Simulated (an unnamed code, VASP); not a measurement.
P in VASP and in the unnamed code

File INCAR:

```
SYSTEM = P
PREC = Accurate ; ENCUT = 520
EDIFF = 1E-6 ; ISMEAR = 0
SIGMA = 0.05 ; LREAL = .False.
LASPH = .True. ; NELM = 80
ALGO = Normal ; ISIF = 2
LWAVE = .False. ; LCHARG = .False.
GGA = PS ; NBANDS = 18
```

KPOINTS

```
regular mesh
0
Gamma
  8 1 6
  0 0 0
```

POSCAR

```
P
1.0
    3.2843671017      0.0000000000      0.0000000000
    0.0000000000     34.8747470704      0.0000000000
    0.0000000000      0.0000000000      4.4369100789
P
4
Direct
   -0.1033414489      0.9599553307      0.5826201292
    0.0000000000      0.0303123764      0.4173798708
    0.5000000000      0.0303123764      0.0826201292
    0.5000000000      0.9696876236      0.9173798708
```

Input for the unnamed code:

```yaml
crystal:
  lattice:
    - [3.2843671017, 0.0, 0.0]
    - [0.0, 34.8747470704, 0.0]
    - [0.0, 0.0, 4.4369100789]
  atoms:
    - { symbol: P, position: [-0.1033414489, 0.9599553307, 0.5826201292] }
    - { symbol: P, position: [0.0, 0.0303123764, 0.4173798708] }
    - { symbol: P, position: [0.5, 0.0303123764, 0.0826201292] }
    - { symbol: P, position: [0.5, 0.9696876236, 0.9173798708] }
basis:
  ecutwfc: 420
kpoints:
  mp_grid: { grid: [8, 1, 6] }
hamiltonian:
  xc: pbesol
scf:
  occupations: { method: gaussian, width: 0.05 }
output:
  forces: true
  stress: true
  eigenvalues: true
  write_density: true
  write_potential: true
  elf: true
  volumetric_format: npy
```

Alike in both runs: task single point; functional PBEsol; k mesh 8 × 1 × 6; occupations gaussian, width 0.05 eV; no spin polarisation.

|  | VASP | unnamed code |
| --- | --- | --- |
| version | VASP 6.6.1 | unnamed code |
| potentials or method | VASP PAW PBE potentials, release 64 (P) | scalar-relativistic, plane waves, PAW |
| plane-wave cutoff (eV) | 520 | 420 |
| valence electrons in the cell | 20 | 20 |

|  | VASP | unnamed code | unnamed code less VASP |
| --- | --- | --- | --- |
| gap on the k mesh at the Fermi level (eV) | 0.18 | 0.18 | -0.006 |
| least direct gap on the mesh (eV) | 0.51 | 0.51 | -0.001 |
| rms of the force components (eV/Å) | 1.407 | 1.412 | +0.0048 |

VASP's potentials were made for PBE, not for PBEsol. Atom by atom the forces differ by 0.017 eV/Å (rms over components).

Cost of the runs:

- unnamed code: 17 s of wall time on 1 thread of an Intel Xeon Platinum 8488C (Sapphire Rapids), started by `dft run input.yaml --threads 1 --pin off --max-ram 2560MiB --backend cpu --events-out ev --progress --plain --runs-dir out`.

Each run was timed once on a shared host, so it is rough. A time includes anything else that the run computed. The unnamed code was a development build.
